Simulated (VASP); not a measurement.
Here is a VASP 6.6.1 calculation.

The input POSCAR:

```
Cs2TlF3
1.0
    4.3856046506      0.0000000000      0.0000000000
   -2.1928023253      3.7980450384      0.0000000000
    0.0000000000      0.0000000000      8.9708244566
Cs Tl F
2 1 3
Direct
    0.6666666667      0.3333333333      0.3239642524
    0.6666666667      0.3333333333      0.6760357476
    0.0000000000      0.0000000000      0.0000000000
    0.0000000000      0.0000000000      0.5000000000
    0.3333333333      0.6666666667      0.0000000000
    0.3333333333      0.6666666667      0.5000000000
```

File INCAR.step1:

```
PREC = Accurate
ENCUT = 520
ISMEAR = -1
SIGMA = 0.03
LREAL = F
LASPH = T
NELM = 100
NBANDS = 35
GGA = PE
ALGO = Normal
EDIFF = 1E-4
LWAVE = T
LCHARG = F
```

The input INCAR.step2:

```
PREC = Accurate
ENCUT = 520
EDIFF = 1E-7
ISMEAR = -1
SIGMA = 0.03
LREAL = F
LASPH = T
NELM = 100
ALGO = Normal
ISIF = 2
LWAVE = F
LCHARG = F
METAGGA = R2SCAN
LMIXTAU = T
LUSE_VDW = T
IVDW_NL = 2
BPARAM = 11.95
CPARAM = 0.0093
NBANDS = 35
ISTART = 1
```

KPOINTS

```
regular mesh
0
Gamma
  6 6 4
```

Potentials or basis: VASP PAW PBE potentials, release 64 (Cs_sv, Tl_d, F).

Launch:

```console
$ cat potpaw_PBE.64/Cs_sv/POTCAR potpaw_PBE.64/Tl_d/POTCAR potpaw_PBE.64/F/POTCAR > POTCAR
$ cp INCAR.step1 INCAR
$ mpirun -np 1 vasp_std > vasp.out
$ cp INCAR.step2 INCAR
$ mpirun -np 1 vasp_std > vasp.out
```

(1) What does it give for the pressure?

(2) What does it give for the largest force?

## Answers

(1) 0.1 GPa.

(2) 0.059 eV/Å.

Caveat: the PAW data sets were made with another functional, which shifts forces and pressure a little.

Cost: the VASP run behind this (6 atoms in its input) took 16 min of wall time on one MPI rank of Intel Xeon Platinum 8259CL (Skylake/Cascade Lake). The host was shared with other jobs, which can slow a run.
